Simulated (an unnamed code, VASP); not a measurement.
# Nb3Te8Mo in VASP and in the unnamed code

INCAR

```
PREC     = Accurate       # precision mode
ENCUT    = 600            # plane-wave cutoff, eV
EDIFF    = 1E-6           # SCF threshold, eV
ISMEAR   = 0              # smearing method
SIGMA    = 0.1            # smearing width, eV
LREAL    = F              # projectors in reciprocal space
LASPH    = T              # aspherical terms in the spheres
NELM     = 80             # most SCF steps
ALGO     = Normal         # electronic algorithm
ISIF     = 3              # what is computed and relaxed
LWAVE    = F              # write WAVECAR
LCHARG   = F              # write CHGCAR
GGA      = PE             # functional
IBRION   = 2              # ionic algorithm
NSW      = 90             # ionic steps
EDIFFG   = -0.04          # ionic threshold
```

KPOINTS

```
Automatic mesh
0
Gamma
  6 6 1
```

File POSCAR:

```
Nb3Te8Mo
1.0
    3.6808099900      0.0000000000      0.0000000000
   -1.8404050000      3.1876749600      0.0000000000
    0.0000000000      0.0000000000     29.2389108100
Nb Te Mo
3 8 1
Direct
    0.3333333300      0.6666666700      0.7500000000
    0.3333333300      0.6666666700      0.2500000000
    0.6666666700      0.3333333300      0.0000000000
    0.3333333300      0.6666666700      0.9355000000
    0.3333333300      0.6666666700      0.4355000000
    0.6666666700      0.3333333300      0.6855000000
    0.6666666700      0.3333333300      0.1855000000
    0.3333333300      0.6666666700      0.0645000000
    0.3333333300      0.6666666700      0.5645000000
    0.6666666700      0.3333333300      0.8145000000
    0.6666666700      0.3333333300      0.3145000000
    0.6666666700      0.3333333300      0.5000000000
```

Input for the unnamed code:

```yaml
crystal:
  lattice:
    - [3.68080999, 0.0, 0.0]
    - [-1.840405, 3.18767496, 0.0]
    - [0.0, 0.0, 29.23891081]
  atoms:
    - { symbol: Nb, position: [0.33333333, 0.66666667, 0.75] }
    - { symbol: Nb, position: [0.33333333, 0.66666667, 0.25] }
    - { symbol: Nb, position: [0.66666667, 0.33333333, 0.0] }
    - { symbol: Te, position: [0.33333333, 0.66666667, 0.9355] }
    - { symbol: Te, position: [0.33333333, 0.66666667, 0.4355] }
    - { symbol: Te, position: [0.66666667, 0.33333333, 0.6855] }
    - { symbol: Te, position: [0.66666667, 0.33333333, 0.1855] }
    - { symbol: Te, position: [0.33333333, 0.66666667, 0.0645] }
    - { symbol: Te, position: [0.33333333, 0.66666667, 0.5645] }
    - { symbol: Te, position: [0.66666667, 0.33333333, 0.8145] }
    - { symbol: Te, position: [0.66666667, 0.33333333, 0.3145] }
    - { symbol: Mo, position: [0.66666667, 0.33333333, 0.5] }
basis:
  ecutwfc: 420
kpoints:
  mp_grid: { grid: [6, 6, 1] }
hamiltonian:
  xc: pbe
scf:
  occupations: { method: gaussian, width: 0.1 }
  lower_state_search: "off"
output:
  forces: true
  stress: true
  eigenvalues: true
relax:
  adjacent_minimum: "off"
  f_tol: 0.04
  max_steps: 70
  cell: { stress_tol: 0.4 }
```

Alike in both runs: task relaxation of cell and atoms; functional PBE; k mesh 6 × 6 × 1; occupations gaussian, width 0.1 eV; no spin polarisation.

|  | VASP | unnamed code |
| --- | --- | --- |
| version | VASP 6.6.1 | unnamed code |
| potentials or method | VASP PAW PBE potentials, release 64 (Nb_sv, Te, Mo_sv) | scalar-relativistic, plane waves, PAW |
| plane-wave cutoff (eV) | 600 | 420 |
| valence electrons in the cell | 101 | 181 |

```csv
,VASP,unnamed code,unnamed code less VASP
"gap on the k mesh at the Fermi level, each at its own relaxed structure (eV)",none,none,-
relaxed volume (Å³/atom),28.00,28.41,+0.412
relaxed length of the cell vector where the two differ most in proportion (Å),29.108,29.359,+0.2506
```

A gap of «none» marks a metal or a gap that the smearing closes. VASP's potentials hold 101 valence electrons a cell and the unnamed code's 181, so a difference there can come from the potentials and not from the codes.

Neither program's run includes spin-orbit coupling.

Cost of the runs:

|  | VASP | unnamed code |
| --- | --- | --- |
| wall time | not given | 82 s |
| run on | 1 core | 4 threads |
| processor | Intel Xeon 6975P-C (Granite Rapids) | Intel Xeon at 2.5 GHz (Skylake/Cascade Lake) |
| launch command | `mpirun -np 1 vasp_std > vasp.out` | `dft run input.yaml --threads 4 --pin off --max-ram 8192MiB --backend cpu --events-out ev --progress --plain --runs-dir out` |

Each run was timed once on a host shared with other jobs, which can slow it. The unnamed code's time covers its whole relaxation, of 6 steps. The unnamed code was a development build. These times show the scale of the cost.
